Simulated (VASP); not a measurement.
Runs of VASP 6.6.1 on CaF2. The structure is that of space group P4/mmm (No. 123), or close to it. The cells are those of the table. 

```tsv
cell	gap on the mesh (eV)	pressure (GPa)
a = 3.669, b = 3.669, c = 2.842 Å, 3 atoms	4.91	0.8
a = 3.899, b = 3.899, c = 2.516 Å, 3 atoms	4.35	(c)
a = 3.722, b = 3.722, c = 2.762 Å, 3 atoms	4.89	1.0
a = 3.317, b = 3.317, c = 3.478 Å, 3 atoms	(a)	-0.6
a = 3.561, b = 3.561, c = 3.016 Å, 3 atoms	4.61	0.2
a = 3.507, b = 3.507, c = 3.111 Å, 3 atoms	(b)	-0.1
a = 3.821, b = 3.821, c = 2.620 Å, 3 atoms	4.65	1.6
a = 3.406, b = 3.406, c = 3.297 Å, 3 atoms	3.38	-0.6
```

Alike in all rows: task single point; level LDA; potentials or basis VASP PAW LDA potentials, release 64 (Ca_sv, F); no spin polarisation; k mesh 8 × 8 × 8; cutoff (eV) 600; smearing gaussian 0.05 eV.

Problem. Fill in the values left out.

Solution. (a) 2.31; (b) 4.27; (c) 2.4.

Caveats: the stress differs along the axes, from -2 to 7 GPa (at least some runs); the stress differs along the axes, from -14 to 35 GPa (at least some runs); the stress differs along the axes, from -5 to 13 GPa (at least some runs); the stress differs along the axes, from -42 to 20 GPa (at least some runs); the stress differs along the axes, from -6 to 3 GPa (at least some runs); the stress differs along the axes, from -14 to 7 GPa (at least some runs); the stress differs along the axes, from -10 to 24 GPa (at least some runs).

A k mesh can miss the band edges.

Timing: 8 timed runs behind this (LDA single point; inputs of 3 atoms) took 18 to 30 s of wall time each (median 24 s), on one MPI rank of AMD EPYC 9R45 (Zen 5). Launch command: `mpirun -np 1 vasp_std > vasp.out`. The hosts were shared with other jobs, which can slow a run.
